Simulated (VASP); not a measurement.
Here is a VASP 6.6.1 calculation.

Contents of INCAR:

```
PREC = Accurate
ENCUT = 520
EDIFF = 1E-6
ISMEAR = 0
SIGMA = 0.02
LREAL = False
LASPH = True
NELM = 60
ALGO = Normal
ISIF = 2
LWAVE = False
LCHARG = False
LDIPOL = True
IDIPOL = 3
DIPOL = 0.5 0.5 0.500
GGA = PE
IVDW = 12
NBANDS = 18
```

KPOINTS

```
regular mesh
0
Gamma
  9 9 1
```

POSCAR

```
PtS2
1.0
    3.6830000000      0.0000000000      0.0000000000
   -1.8415000000      3.1895715621      0.0000000000
    0.0000000000      0.0000000000     30.8254864268
S Pt
2 1
Direct
    0.6666666667      0.3333333333      0.4597086650
    0.3333333333      0.6666666667      0.5402913350
    0.0000000000      0.0000000000      0.5000000000
```

Potentials or basis: VASP PAW PBE potentials, release 64 (S, Pt).

Run with:

```sh
$ cat potpaw_PBE.64/S/POTCAR potpaw_PBE.64/Pt/POTCAR > POTCAR
$ mpirun -np 1 vasp_std > vasp.out
```

Question: What does it give for the band gap on the k mesh?

Answer: 1.68 eV (least direct gap 1.70 eV).

Question: What does it give for the largest force?

Answer: 0.874 eV/Å.

Question: Estimate the dispersion energy per atom.

Answer: -0.254 eV.

Forces on the atoms (eV/Å):
```
S    0.000  0.000  0.874
S    0.000  0.000 -0.874
Pt   0.000  0.000  0.000
```

Caveat: spin-orbit coupling is left out, which moves the levels of the heavy elements.

The PBE+D3(BJ) single point behind this (3 atoms in its input) took 84 s of wall time on one MPI rank of Intel Xeon Platinum 8559C (Emerald Rapids). The host was shared with other jobs, which can slow a run.
